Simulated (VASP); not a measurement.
# InSb (rocksalt type) (Fm-3m) in VASP: a series of runs

Runs on InSb (rocksalt type). Level: PBEsol. Tasks: single point.

Program: VASP 6.6.1. These are calculated values, not measurements. Logs are shortened: lines on timing, memory, paths and dates and some standing lists are left out, and cuts for length are marked.

### Step 1. The cell of the first run

The structure is cubic, space group Fm-3m (No. 225). The conventional cell has a = 4.945 Å, b = 4.945 Å, c = 4.945 Å, α = 90.00°, β = 90.00°, γ = 90.00°. Within 3.3 Å of In (site symmetry m-3m) lie 6 Sb at 2.47 Å. Sb (site symmetry m-3m) has 6 In at 2.47 Å within 3.3 Å.

### Step 2. Single point, PBEsol (15.12 Å³/atom)

POSCAR

```
InSb
1.0
    0.0000000000      2.4726982254      2.4726982254
    2.4726982254      0.0000000000      2.4726982254
    2.4726982254      2.4726982254      0.0000000000
In Sb
1 1
Direct
    0.0000000000      0.0000000000      0.0000000000
    0.5000000000      0.5000000000      0.5000000000
```

INCAR.step1

```
  PREC = Accurate
  ENCUT = 520
  EDIFF = 1E-7
  ISMEAR = -1
  SIGMA = 0.1
  LREAL = False
  LASPH = True
  NELM = 100
  ALGO = Normal
  ISIF = 2
  LWAVE = False
  LCHARG = True
  GGA = PS
  NBANDS = 16
```

KPOINTS.step1

```
Automatic mesh
0
Gamma
  12 12 12
```

INCAR.step2

```
  PREC = Accurate
  ENCUT = 520
  EDIFF = 1E-7
  ISMEAR = -5
  SIGMA = 0.1
  LREAL = False
  LASPH = True
  NELM = 100
  ALGO = Normal
  ISIF = 2
  LWAVE = False
  LCHARG = False
  GGA = PS
  LORBIT = 11
  NBANDS = 16
  NEDOS = 1001
  ICHARG = 11
```

KPOINTS.step2

```
Automatic mesh
0
Gamma
  18 18 18
```

Potentials or basis: VASP PAW PBE potentials, release 64 (In_d, Sb).

Command:

```sh
$ cat potpaw_PBE.64/In_d/POTCAR potpaw_PBE.64/Sb/POTCAR > POTCAR
$ cp INCAR.step1 INCAR
$ cp KPOINTS.step1 KPOINTS
$ mpirun -np 1 vasp_std > vasp.out
$ cp INCAR.step2 INCAR
$ cp KPOINTS.step2 KPOINTS
$ mpirun -np 1 vasp_std > vasp.out
```

OUTCAR:

```text
PREC = Accurate
   ENCUT = 520
   EDIFF = 1E-7
   ISMEAR = -5
   LREAL = False
   LASPH = True
   NELM = 100
   ISIF = 2
   GGA = PS
   LORBIT = 11
   ICHARG = 11

 ion  position               nearest neighbor table
   1  0.000  0.000  0.000-   2 2.47   2 2.47   2 2.47   2 2.47   2 2.47   2 2.47
   2  0.500  0.500  0.500-   1 2.47   1 2.47   1 2.47   1 2.47   1 2.47   1 2.47

  LATTYP: Found a face centered cubic cell.
 ALAT       =     4.9453964508

  Lattice vectors:

 A1 = (   0.0000000000,   2.4726982254,   2.4726982254)
 A2 = (   2.4726982254,   0.0000000000,   2.4726982254)
 A3 = (   2.4726982254,   2.4726982254,   0.0000000000)

Analysis of symmetry for initial positions (statically):
=====================================================================
 Subroutine PRICEL returns:
 Original cell was already a primitive cell.

 Routine SETGRP: Setting up the symmetry group for a
 face centered cubic supercell.

 Subroutine GETGRP returns: Found 48 space group operations
 (whereof 48 operations were pure point group operations)
 out of a pool of 48 trial point group operations.

The static configuration has the point symmetry O_h .

Analysis of symmetry for dynamics (positions and initial velocities):
=====================================================================
 Subroutine PRICEL returns:
 Original cell was already a primitive cell.

 Routine SETGRP: Setting up the symmetry group for a
 face centered cubic supercell.

 Subroutine GETGRP returns: Found 48 space group operations
 (whereof 48 operations were pure point group operations)
 out of a pool of 48 trial point group operations.

The dynamic configuration has the point symmetry O_h .

 Subroutine INISYM returns: Found 48 space group operations
 (whereof 48 operations are pure point group operations),
 and found     1 'primitive' translations

----------------------------------------------------------------------------------------

                                     Primitive cell

  volume of cell :      30.2373

  direct lattice vectors                    reciprocal lattice vectors
     0.000000000  2.472698225  2.472698225    -0.202208258  0.202208258  0.202208258
     2.472698225  0.000000000  2.472698225     0.202208258 -0.202208258  0.202208258
     2.472698225  2.472698225  0.000000000     0.202208258  0.202208258 -0.202208258

  length of vectors
     3.496923366  3.496923366  3.496923366     0.350234976  0.350234976  0.350234976

  position of ions in fractional coordinates (direct lattice)
     0.000000000  0.000000000  0.000000000
     0.500000000  0.500000000  0.500000000

  ion indices of the primitive-cell ions
   primitive index   ion index
                 1           1
                 2           2

----------------------------------------------------------------------------------------

 KPOINTS: Automatic mesh

Automatic generation of k-mesh.
 Grid dimensions read from file:
 generate k-points for:   18   18   18

 Generating k-lattice:

  Cartesian coordinates                     Fractional coordinates (reciprocal lattice)
    -0.011233792  0.011233792  0.011233792     0.055555556  0.000000000  0.000000000
     0.011233792 -0.011233792  0.011233792     0.000000000  0.055555556  0.000000000
     0.011233792  0.011233792 -0.011233792     0.000000000  0.000000000  0.055555556

  Length of vectors
     0.019457499  0.019457499  0.019457499

  Shift w.r.t. Gamma in fractional coordinates (k-lattice)
     0.000000000  0.000000000  0.000000000

 TETIRR: Found    806 inequivalent tetrahedra from    34992

 Subroutine IBZKPT returns following result:
 ===========================================

 Found    195 irreducible k-points:

 Following reciprocal coordinates:
            Coordinates               Weight
  0.000000  0.000000  0.000000      1.000000
  0.055556  0.000000  0.000000      8.000000
  0.111111  0.000000  0.000000      8.000000
  0.166667  0.000000  0.000000      8.000000
  0.222222  0.000000  0.000000      8.000000
  0.277778  0.000000  0.000000      8.000000
[... 16 lines left out ...]
 -0.277778  0.055556  0.000000     24.000000
 -0.222222  0.055556  0.000000     24.000000
 [... further k-points ...]
   k-points           NKPTS =    195   k-points in BZ     NKDIM =    195   number of bands    NBANDS=     16
   number of dos      NEDOS =   1001   number of ions     NIONS =      2
   total plane-waves  NPLWV =  21952
   dimension x,y,z NGX =    28 NGY =   28 NGZ =   28
   dimension x,y,z NGXF=    56 NGYF=   56 NGZF=   56
   ions per type =               1   1
   NGX,Y,Z   is equivalent  to a cutoff of  13.31, 13.31, 13.31 a.u.
   NGXF,Y,Z  is equivalent  to a cutoff of  26.62, 26.62, 26.62 a.u.
 SYSTEM =  unknown system
   PREC   = accura    normal or accurate (medium, high low for compatibility)
   ISTART =      0    job   : 0-new  1-cont  2-samecut
   ICHARG =     11    charge: 1-file 2-atom 10-const
   ISPIN  =      1    spin polarized calculation?
   LNONCOLLINEAR =      F non collinear calculations
   LSORBIT =      F    spin-orbit coupling
   LASPH  =      T    aspherical Exc in radial PAW
   ENCUT  =  520.0 eV  38.22 Ry    6.18 a.u.   6.50  6.50  6.50*2*pi/ulx,y,z
   NELM   =    100;   NELMIN=  2; NELMDL=  0     # of ELM steps
   EDIFF  = 0.1E-06   stopping-criterion for ELM
   LREAL  =      F    real-space projection
   EDIFFG = 0.1E-05   stopping-criterion for IOM
   NSW    =      0    number of steps for IOM
   IBRION =     -1    ionic relax: 0-MD 1-quasi-New 2-CG
   NFREE  =      0    steps in history (QN), initial steepest desc. (CG)
   ISIF   =      2    stress and relaxation
   ISYM   =      2    0-nonsym 1-usesym 2-fastsym
   POTIM  = 0.5000    time-step for ionic-motion
   TEBEG  =    0.0;   TEEND  =   0.0 temperature during run
   PSTRESS=    0.0 pullay stress
   NELECT =      18.0000    total number of electrons
   NUPDOWN=      -1.0000    fix difference up-down
   EMIN   =  10.00;   EMAX   =-10.00  energy-range for DOS
   EFERMI =   0.00;   METHOD = LEGACY
   ISMEAR =    -5;   SIGMA  =   0.10  broadening in eV -4-tet -1-fermi 0-gaus
   EFERMI_NEDOS =   21; number of points for ismear=-14 and -15
   IALGO  =     38    algorithm
   IMIX   =      4    mixing-type and parameters
     AMIX     =   0.40;   BMIX     =  1.00
     AMIX_MAG =   1.60;   BMIX_MAG =  1.00
  volume/ion in A,a.u.               =      15.12       102.03
  Fermi-wavevector in a.u.,A,eV,Ry     =   1.377160  2.602456 25.804415  1.896571
  Thomas-Fermi vector in A             =   2.502339
   LORBIT       =     11    0 simple, 1 ext, 2 COOP (PROOUT), +10 PAW based schemes
   GGA     = PS    functional components
   LHFCALC =     F    Hartree Fock is set to
   AEXX    =    0.0000 exact exchange contribution
   IVDW    =     0    specifies the selected vdW correction
   LEPSILON=     F    determine dielectric tensor
   LRPA    =     F    only Hartree local field effects (RPA)
 non-spin polarized calculation
 Fermi weights with tetrahedron method with Bloechl corrections
  energy-cutoff  :      520.00
  volume of cell :       30.24
 maximum number of plane-waves:       869
 NGX is ok and might be reduce to    28

 number of electron      18.0000006 magnetization

 Free energy of the ion-electron system (eV)
  ---------------------------------------------------
  ext. energy  EPLUGINS =         0.00000000
  ---------------------------------------------------
  free energy    TOTEN  =        -1.26269845 eV

  energy without entropy =       -1.26269845  energy(sigma->0) =       -1.26269845

 E-fermi :  17.4271     XC(G=0): -13.0708

 val. band max:       17.7618737040   @ k =   0.3889   0.0000   0.0000
 cond. band min:      17.2906787966   @ k =   0.2778   0.0000   0.0000
 fundamental gap:     -0.4711949074
 Fermi energy:        17.4271174661

 k-point     1 :       0.0000    0.0000    0.0000
  band No.  band energies     occupation
      1      -0.2173      2.00000
      2       0.6173      2.00000
      3       0.6173      2.00000
      4       0.6363      2.00000
      5       0.6363      2.00000
      6       0.6363      2.00000
[... 8 lines left out ...]
     15      25.1729      0.00000
     16      25.1729      0.00000

 k-point     2 :       0.0556    0.0000    0.0000
  band No.  band energies     occupation
      1      -0.1551      2.00000
      2       0.6064      2.00000
      3       0.6064      2.00000
      4       0.6331      2.00000
      5       0.6412      2.00000
      6       0.6412      2.00000
[... 8 lines left out ...]
     15      24.9129      0.00000
     16      24.9129      0.00000

 k-point     3 :       0.1111    0.0000    0.0000
  band No.  band energies     occupation
      1       0.0269      2.00000
      2       0.5723      2.00000
      3       0.5723      2.00000
      4       0.6282      2.00000
      5       0.6583      2.00000
      6       0.6583      2.00000
[... 8 lines left out ...]
     15      24.6159      0.00000
     16      25.0033      0.00000

 k-point     4 :       0.1667    0.0000    0.0000
  band No.  band energies     occupation
      1       0.2936      2.00000
      2       0.5195      2.00000
      3       0.5195      2.00000
      4       0.6580      2.00000
      5       0.6853      2.00000
      6       0.6853      2.00000
[... 8 lines left out ...]
     15      24.9240      0.00000
     16      25.5562      0.00000
[... 324 lines left out ...]
 k-point    22 :      -0.3333    0.0556    0.0000
  band No.  band energies     occupation
      1       0.2873      2.00000
      2       0.3071      2.00000
      3       0.4355      2.00000
      4       0.7894      2.00000
      5       0.7933      2.00000
      6       2.4570      2.00000
[... 8 lines left out ...]
     15      27.4070      0.00000
     16      29.8674      0.00000

 k-point    23 :      -0.2778    0.0556    0.0000
  band No.  band energies     occupation
      1       0.3390      2.00000
      2       0.3674      2.00000
      3       0.4634      2.00000
      4       0.7549      2.00000
      5       0.7585      2.00000
      6       1.7488      2.00000
[... 8 lines left out ...]
     15      26.4261      0.00000
     16      28.7085      0.00000

 k-point    24 :      -0.2222    0.0556    0.0000
  band No.  band energies     occupation
      1       0.4013      2.00000
      2       0.4196      2.00000
      3       0.4920      2.00000
      4       0.7121      2.00000
      5       0.7191      2.00000
      6       1.1697      2.00000
[... 8 lines left out ...]
     15      25.5861      0.00000
     16      27.6930      0.00000

 [... further k-points ...]

------------------------ aborting loop because EDIFF is reached ----------------------------------------

  FORCE on cell =-STRESS in cart. coord.  units (eV):
  Direction    XX          YY          ZZ          XY          YZ          ZX
  --------------------------------------------------------------------------------------
  -------------------------------------------------------------------------------------
  Total       27.0201337     27.0201337     27.0201337     -0.0000000     -0.0000000     -0.0000000
  in kB     1431.7089150   1431.7089150   1431.7089150     -0.0000000     -0.0000000     -0.0000000
  external PRESSURE =    1431.7089150 kB  Pullay stress =       0.0000000 kB

 VOLUME and BASIS-vectors are now :
 -----------------------------------------------------------------------------
  energy-cutoff  :      520.00
  volume of cell :       30.24
      direct lattice vectors                 reciprocal lattice vectors
     0.000000000  2.472698225  2.472698225    -0.202208258  0.202208258  0.202208258
     2.472698225  0.000000000  2.472698225     0.202208258 -0.202208258  0.202208258
     2.472698225  2.472698225  0.000000000     0.202208258  0.202208258 -0.202208258

 POSITION                                       TOTAL-FORCE (eV/Angst)
 -----------------------------------------------------------------------------------
      0.00000      0.00000      0.00000         0.000000     -0.000000     -0.000000
      2.47270      2.47270      2.47270         0.000000      0.000000      0.000000
 -----------------------------------------------------------------------------------
    total drift:                               -0.000000     -0.000000     -0.000000

  FREE ENERGIE OF THE ION-ELECTRON SYSTEM (eV)
  ---------------------------------------------------
  free  energy   TOTEN  =        -1.2626984482 eV

  energy  without entropy=       -1.2626984482  energy(sigma->0) =       -1.26269845

 total charge

# of ion       s       p       d       tot
------------------------------------------
    1        1.026   1.365  10.049  12.440
    2        1.195   1.714   0.129   3.037
--------------------------------------------------
tot          2.220   3.079  10.178  15.477
```

It took 2.2 min on 1 thread of Intel Xeon Platinum 8375C at 2.90GHz (Ice Lake), shared host; peak memory 0.23 GiB.

What came out:

| Item | Value |
| --- | --- |
| Valence electrons inside the program's atomic spheres | In 12.44; Sb 3.04 |

Caveat: the PAW data sets were made with another functional, which shifts forces and pressure a little; spin-orbit coupling is left out, which moves the levels of the heavy elements.

### Step 3. Single point, PBEsol (19.79 Å³/atom)

This run uses another cell than the first one, of 19.79 Å³/atom.

POSCAR

```
InSb
1.0
    0.0000000000      2.7049612799      2.7049612799
    2.7049612799      0.0000000000      2.7049612799
    2.7049612799      2.7049612799      0.0000000000
In Sb
1 1
Direct
    0.0000000000      0.0000000000      0.0000000000
    0.5000000000      0.5000000000      0.5000000000
```

INCAR.step1

```
ALGO = Normal
EDIFF = 1E-6
ENCUT = 520
GGA = PS
ISIF = 2
ISMEAR = -1
LASPH = T
LCHARG = T
LREAL = F
LWAVE = F
NBANDS = 16
NELM = 100
PREC = Accurate
SIGMA = 0.1
```

KPOINTS.step1

```
k-points
0
Gamma
  12 12 12
```

INCAR.step2

```
ALGO = Normal
EDIFF = 1E-6
ENCUT = 520
GGA = PS
ICHARG = 11
ISIF = 2
ISMEAR = -5
LASPH = T
LCHARG = F
LORBIT = 11
LREAL = F
LWAVE = F
NBANDS = 16
NEDOS = 2001
NELM = 100
PREC = Accurate
SIGMA = 0.1
```

KPOINTS.step2

```
k-points
0
Gamma
  18 18 18
```

Potentials or basis: VASP PAW PBE potentials, release 64 (In_d, Sb).

Command:

```sh
$ cat potpaw_PBE.64/In_d/POTCAR potpaw_PBE.64/Sb/POTCAR > POTCAR
$ cp INCAR.step1 INCAR
$ cp KPOINTS.step1 KPOINTS
$ mpirun -np 1 vasp_std > vasp.out
$ cp INCAR.step2 INCAR
$ cp KPOINTS.step2 KPOINTS
$ mpirun -np 1 vasp_std > vasp.out
```

Wall time 2.4 min (1 thread of Intel Xeon Platinum 8375C at 2.90GHz (Ice Lake), shared host); peak memory 0.25 GiB.

It converged, with:

```
Valence electrons inside the program's atomic spheres : In 11.80; Sb 2.68
```

Levels at points of the mesh, in eV from the Fermi level:
```
           k point  band 5  band 6  band 7  band 8  band 9  band 10  band 11  band 12  band 13  band 14
(0.00, 0.00, 0.00)  -15.21  -14.19   -0.24   -0.24   -0.24     2.97     6.39     6.39     6.39     6.40
(0.50, 0.00, 0.00)  -15.11  -11.05   -8.80    0.55    0.55     2.32     2.32     2.54     4.66    11.62
(0.50, 0.50, 0.00)  -15.06   -9.23   -7.09   -3.58   -3.58    -3.02     2.38    11.05    11.05    12.54
```

Caveat: the PAW data sets were made with another functional, which shifts forces and pressure a little; spin-orbit coupling is left out, which moves the levels of the heavy elements.

### Step 4. Single point, PBEsol (27.49 Å³/atom)

This run uses another cell than the first one, of 27.49 Å³/atom.

POSCAR

```
InSb
1.0
    0.0000000000      3.0179836825      3.0179836825
    3.0179836825      0.0000000000      3.0179836825
    3.0179836825      3.0179836825      0.0000000000
In Sb
1 1
Direct
    0.0000000000      0.0000000000      0.0000000000
    0.5000000000      0.5000000000      0.5000000000
```

INCAR.step1

```
  PREC = Accurate
  ENCUT = 520
  EDIFF = 1E-6
  ISMEAR = -1
  SIGMA = 0.1
  LREAL = False
  LASPH = True
  NELM = 60
  ALGO = Normal
  ISIF = 2
  LWAVE = False
  LCHARG = True
  GGA = PS
  NBANDS = 16
```

KPOINTS.step1

```
regular mesh
0
Gamma
  12 12 12
```

INCAR.step2

```
  PREC = Accurate
  ENCUT = 520
  EDIFF = 1E-6
  ISMEAR = -5
  SIGMA = 0.1
  LREAL = False
  LASPH = True
  NELM = 60
  ALGO = Normal
  ISIF = 2
  LWAVE = False
  LCHARG = False
  GGA = PS
  LORBIT = 11
  NEDOS = 1001
  ICHARG = 11
```

KPOINTS.step2

```
regular mesh
0
Gamma
  18 18 18
```

Command:

```sh
$ cat potpaw_PBE.64/In_d/POTCAR potpaw_PBE.64/Sb/POTCAR > POTCAR
$ cp INCAR.step1 INCAR
$ cp KPOINTS.step1 KPOINTS
$ mpirun -np 1 vasp_std > vasp.out
$ cp INCAR.step2 INCAR
$ cp KPOINTS.step2 KPOINTS
$ mpirun -np 1 vasp_std > vasp.out
```

Wall time 2.3 min (1 thread of Intel Xeon Platinum 8375C at 2.90GHz (Ice Lake), shared host); peak memory 0.29 GiB.

It converged, with:

| Item | Value |
| --- | --- |
| Valence electrons inside the program's atomic spheres | In 11.37; Sb 2.43 |

Levels at points of the mesh, in eV from the Fermi level:
```tsv
k point	band 7	band 8	band 9	band 10	band 11	band 12
(0.00, 0.00, 0.00)	-0.15	-0.04	-0.04	-0.04	6.20	6.20
(0.50, 0.00, 0.00)	-6.65	0.38	0.38	2.20	2.45	2.45
(0.50, 0.50, 0.00)	-4.70	-3.33	-2.25	-2.25	3.12	8.57
```

Caveat: the PAW data sets were made with another functional, which shifts forces and pressure a little; spin-orbit coupling is left out, which moves the levels of the heavy elements.

### Step 5. Single point, PBEsol (15.12 Å³/atom)

POSCAR

```
InSb
1.0
    0.0000000000      2.4726982254      2.4726982254
    2.4726982254      0.0000000000      2.4726982254
    2.4726982254      2.4726982254      0.0000000000
In Sb
1 1
Direct
    0.0000000000      0.0000000000      0.0000000000
    0.5000000000      0.5000000000      0.5000000000
```

Changes to INCAR.step1 since step 4:

```diff
@@ -2,3 +2,3 @@
   ENCUT = 520
-  EDIFF = 1E-6
+  EDIFF = 1E-7
   ISMEAR = -1
@@ -7,3 +7,3 @@
   LASPH = True
-  NELM = 60
+  NELM = 100
   ALGO = Normal
```

KPOINTS.step1

```
Automatic mesh
0
Gamma
  12 12 12
```

INCAR.step2

```
  PREC = Accurate
  ENCUT = 520
  EDIFF = 1E-7
  ISMEAR = -5
  SIGMA = 0.1
  LREAL = False
  LASPH = True
  NELM = 100
  ALGO = Normal
  ISIF = 2
  LWAVE = False
  LCHARG = False
  GGA = PS
  LORBIT = 11
  NBANDS = 16
  NEDOS = 1001
  ICHARG = 11
```

KPOINTS.step2

```
Automatic mesh
0
Gamma
  18 18 18
```

Command:

```sh
$ cat potpaw_PBE.64/In_d/POTCAR potpaw_PBE.64/Sb/POTCAR > POTCAR
$ cp INCAR.step1 INCAR
$ cp KPOINTS.step1 KPOINTS
$ mpirun -np 1 vasp_std > vasp.out
$ cp INCAR.step2 INCAR
$ cp KPOINTS.step2 KPOINTS
$ mpirun -np 1 vasp_std > vasp.out
```

Wall time 64 s (1 thread of AMD EPYC 9R45 (Zen 5), shared host); peak memory 0.2 GiB.

It converged, with:

```
Valence electrons inside the program's atomic spheres : In 12.44; Sb 3.04
```

Levels at points of the mesh, in eV from the Fermi level:
```
           k point  band 7  band 8  band 9  band 10  band 11  band 12
(0.00, 0.00, 0.00)   -0.58   -0.58   -0.58     4.76     6.49     6.49
(0.50, 0.00, 0.00)  -11.16    0.72    0.72     2.02     2.02     2.49
(0.50, 0.50, 0.00)   -9.83   -5.19   -5.19    -2.50     1.55    11.87
```

Caveat: the PAW data sets were made with another functional, which shifts forces and pressure a little; spin-orbit coupling is left out, which moves the levels of the heavy elements.

[end of part 1 of 2]
